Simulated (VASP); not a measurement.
## NiGe: single point with PBE+D3(BJ)

NiGe:

```
Ni Ge
1.0
     5.35528    0.00000    0.00000
     0.00000    3.43971    0.00000
     0.00000    0.00000    5.77083
Ni Ge
4 4
Direct
  0.99315 0.75000 0.18896
  0.00685 0.25000 0.81104
  0.50685 0.25000 0.68896
  0.49315 0.75000 0.31104
  0.81207 0.75000 0.58739
  0.18793 0.25000 0.41261
  0.68793 0.25000 0.08739
  0.31207 0.75000 0.91261
```

- Program: VASP 6.6.1
- Task: single point
- Functional: PBE
- Dispersion: D3(BJ)
- Potentials or basis: VASP PAW PBE potentials, release 64 (Ni, Ge_d)
- Cutoff: 520 eV
- k mesh: 8 × 10 × 6
- Occupations: gaussian, width 0.1 eV
- Spin: no spin polarisation
- Dipole correction: no
- Further INCAR settings: ALGO = Normal; EDIFF = 1e-06; NBANDS = 58

| Property | Result |
| --- | --- |
| Pressure | 0.2 GPa |
| Largest force | 0.011 eV/Å |
| Band gap on the k mesh | zero (bands 48 and 49 overlap by 1.55 eV) |
| Dispersion energy per atom | -0.444 eV |

Forces in eV/Å, atoms in the order of the input:
```
Ni  -0.010  0.000 -0.003
Ni   0.010  0.000  0.003
Ni   0.010  0.000 -0.003
Ni  -0.010  0.000  0.003
Ge  -0.001  0.000  0.002
Ge   0.001  0.000 -0.002
Ge   0.001  0.000  0.002
Ge  -0.001  0.000 -0.002
```

Stress tensor (GPa, compression positive):
```
0.32 0.00 0.00
0.00 0.14 0.00
0.00 0.00 0.28
```

Levels at points of the mesh, in eV from the Fermi level:
```
           k point  band 45  band 46  band 47  band 48  band 49  band 50  band 51  band 52
(0.00, 0.00, 0.00)    -1.67    -1.08    -0.89    -0.85     0.64     0.76     4.04     4.06
(0.50, 0.00, 0.00)    -1.61    -1.61     0.71     0.71     1.51     1.51     3.15     3.15
(0.00, 0.50, 0.00)    -1.63    -1.63    -1.24    -1.24    -0.54    -0.54     2.00     2.00
(0.50, 0.50, 0.00)    -1.42    -1.42    -1.42    -1.42     0.32     0.32     0.32     0.32
(0.00, 0.00, 0.50)    -1.29    -1.29    -0.21    -0.21     1.16     1.16     2.65     2.65
(0.50, 0.00, 0.50)    -0.96    -0.96     0.66     0.66     2.52     2.52     2.59     2.59
(0.00, 0.50, 0.50)    -1.66    -1.66    -1.53    -1.53     0.37     0.37     0.68     0.68
(0.50, 0.50, 0.50)    -1.59    -1.59    -1.59    -1.59     2.51     2.51     2.51     2.51
```

Wall time 12 min on 1 thread of Intel(R) Xeon(R) Platinum 8124M CPU @ 3.00GHz (Skylake/Cascade Lake), with other jobs on the host, peak memory 0.62 GiB.

Spin polarisation is off, so any magnetic state and its effect on volume and gap are missing.
